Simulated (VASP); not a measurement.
A run of VASP 6.6.1:

Contents of INCAR:

```
SYSTEM = ScIn2Se2
ALGO = Normal ; EDIFF = 1E-6
ENCUT = 500 ; GGA = PE
GGA_COMPAT = .FALSE. ; ISIF = 2
ISMEAR = 0 ; LASPH = .TRUE.
LCHARG = .FALSE. ; LREAL = .FALSE.
LWAVE = .FALSE. ; NBANDS = 32
NELM = 120 ; PREC = Accurate
SIGMA = 0.2
```

Contents of KPOINTS:

```
k-points
0
G
  4 4 3
  0 0 0
```

File POSCAR:

```
ScIn2Se2
1.0
    4.0468296507      0.0000000000      0.0000000000
    0.0000000000      4.0468296507      0.0000000000
    0.0000000000      0.0000000000      8.3249258677
Sc In Se
1 2 2
Direct
    0.0000000000      0.0000000000     -0.0102655605
    0.5000000000      0.0000000000      0.5617581341
    0.0000000000      0.5000000000      0.5617581341
    0.0000000000      0.0000000000      0.2875471712
    0.5000000000      0.5000000000      0.9466939011
```

Potentials or basis: VASP PAW PBE potentials, release 64 (Sc_sv, In_d, Se).

The run is started by

```sh
$ cat potpaw_PBE.64/Sc_sv/POTCAR potpaw_PBE.64/In_d/POTCAR potpaw_PBE.64/Se/POTCAR > POTCAR
$ mpirun -np 1 vasp_std > vasp.out
```

Hardware: 1 thread of Intel(R) Xeon(R) Processor (Emerald Rapids) (shared host).

Problem. Estimate the wall time of this run.

Solution. It took 45 s on 1 thread of Intel(R) Xeon(R) Processor (Emerald Rapids), on a shared host, peak memory 0.24 GiB. Counts: scf iterations 14, k points 12.
